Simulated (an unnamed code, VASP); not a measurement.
## Two plane-wave programs on ScAl5N6

```
Sc Al N
1.0
     2.92532    0.00000    0.00000
     0.00000    4.20107    0.00000
     0.00000    0.00000    8.79310
Sc Al N
1 5 6
Cartesian
  1.4627 2.1005 4.3966
  0.0000 0.0000 0.0000
  0.0000 0.0000 2.8708
  0.0000 0.0000 5.9223
  1.4627 2.1005 7.3692
  1.4627 2.1005 1.4239
  0.0000 2.1005 2.7948
  0.0000 2.1005 5.9983
  1.4627 0.0000 7.3506
  0.0000 2.1005 0.0000
  1.4627 0.0000 1.4425
  1.4627 0.0000 4.3966
```

Alike in both runs: functional PBE; k mesh 10 × 6 × 4; occupations gaussian, width 0.02 eV; no spin polarisation.

The unnamed code relaxed the structure, and its values are those at the end. VASP's run is a single point on that final structure, the one shown.

```csv
,VASP,unnamed code
version,VASP 6.6.1,unnamed code
potentials or method,"VASP PAW PBE potentials, release 64 (Sc_sv, Al, N)","scalar-relativistic, plane waves, PAW"
plane-wave cutoff (eV),600,420
valence electrons in the cell,56,56
```

The unnamed code gave:

| Item | Value |
| --- | --- |
| gap on the k mesh at the Fermi level (eV) | 1.89 |
| least direct gap on the mesh (eV) | 1.89 |
| pressure (GPa) | 0.0 |
| rms of the force components (eV/Å) | 0.002 |

Question: Estimate VASP's values.

Answer: gap on the k mesh at the Fermi level (eV): 1.88; least direct gap on the mesh (eV): 1.88; pressure (GPa): 0.0; rms of the force components (eV/Å): 0.018.

How long it took:

- unnamed code: 93 s of wall time on 1 thread of an Intel Xeon at 2.5 GHz (Skylake/Cascade Lake), started by `dft run input.yaml --threads 1 --pin off --max-ram 2560MiB --backend cpu --events-out ev --progress --plain --runs-dir out`.

Each time is that of a single run on a host shared with other jobs, which can slow it. The unnamed code's time covers its whole relaxation, of 2 steps. The unnamed code was a development build.
